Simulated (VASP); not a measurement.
Crystal: Mn.

```
Mn
1.0
     2.69616   -1.60789    0.00000
     2.69616    1.60789    0.00000
    -1.50594    0.00000    6.98063
Mn
4
Direct
  0.05040 0.05040 0.09960
  0.94960 0.94960 0.90040
  0.50500 0.50500 0.60000
  0.49500 0.49500 0.40000
```

```yaml
Program: VASP 6.6.1
Task: relaxation of cell and atoms
Functional: PBE
Potentials_or_basis: VASP PAW PBE potentials, release 64 (Mn_pv)
Cutoff: 540 eV
k_mesh: 6 × 6 × 4
Occupations: gaussian, width 0.1 eV
Spin: no spin polarisation
```

At the start: pressure 60.2 GPa; volume 15.13 Å³/atom.

Problem. How do energy, volume and symmetry change on relaxing?

Solution. Over 62 steps the energy falls by 4053.4 meV/atom and the volume is 10.71 Å³/atom (-29.2 %); space group C2/m (No. 12, to 0.1 Å) before, P6_3/mmc (No. 194, to 0.1 Å).

The path:
```tsv
step	energy change (eV)	largest force (eV/Å)	pressure (GPa)	volume (Å³)
1	0.0000	31.2653	60.22	60.52
3	0.7891	6.3275	66.70	79.63
5	-6.5529	8.8388	35.44	69.54
7	-11.2535	3.8609	3.70	62.84
9	-11.8193	2.5291	-1.25	61.11
11	-11.9182	2.1894	-2.17	60.67
13	-11.9401	2.1076	-2.38	60.56
15	-11.9454	2.0872	-2.43	60.53
17	-11.9467	2.0822	-2.45	60.53
19	-11.9471	2.0810	-2.45	60.52
21	-12.9554	0.6309	-15.90	56.94
23	-13.7028	1.0921	4.30	47.85
25	-14.0651	1.5998	15.50	44.07
27	-14.8805	0.8356	10.54	42.78
29	-14.9337	0.7335	5.22	43.51
31	-15.1774	0.5773	-7.59	45.57
33	-15.4849	0.7513	8.29	42.56
35	-15.6911	0.8134	8.93	42.23
37	-15.7055	0.9075	9.69	42.10
39	-15.9514	0.7557	-7.13	44.39
41	-16.0294	0.7118	-5.26	43.95
43	-16.0866	0.6650	1.62	42.77
45	-16.1548	0.3846	-0.75	43.04
47	-16.1605	0.4460	-1.71	43.19
49	-16.1876	0.2736	3.32	42.38
51	-16.2029	0.1232	-0.71	42.96
53	-16.2096	0.0791	0.19	42.81
55	-16.2108	0.0770	-0.18	42.87
57	-16.2119	0.0596	0.36	42.78
59	-16.2126	0.0479	0.28	42.80
61	-16.2130	0.0527	-0.05	42.84
62	-16.2134	0.0392	-0.09	42.85
```

Final structure:
```
Mn
1.0
     2.10192   -1.24883   -0.43198
     2.10192    1.24883   -0.43198
    -2.55129    0.00000    8.68586
Mn
4
Direct
  0.95580 0.95580 0.12480
  0.04420 0.04420 0.87520
  0.45350 0.45350 0.62538
  0.54650 0.54650 0.37462
```

Caveat: the k points lie up to 0.49 Å⁻¹ apart in the final cell, too coarse for converged energies and pressures of a metal; the volume moved by over 15 % at a fixed basis, so the end points are rough; the run has no spin polarisation.

Cost: the PBE cell relaxation behind this (4 atoms in its input) took 9.3 min on 8 MPI ranks of AMD EPYC 7R13 (Zen 3). The command was `mpirun -np 8 vasp_std > vasp.out`. The host was shared, so the time is rough.
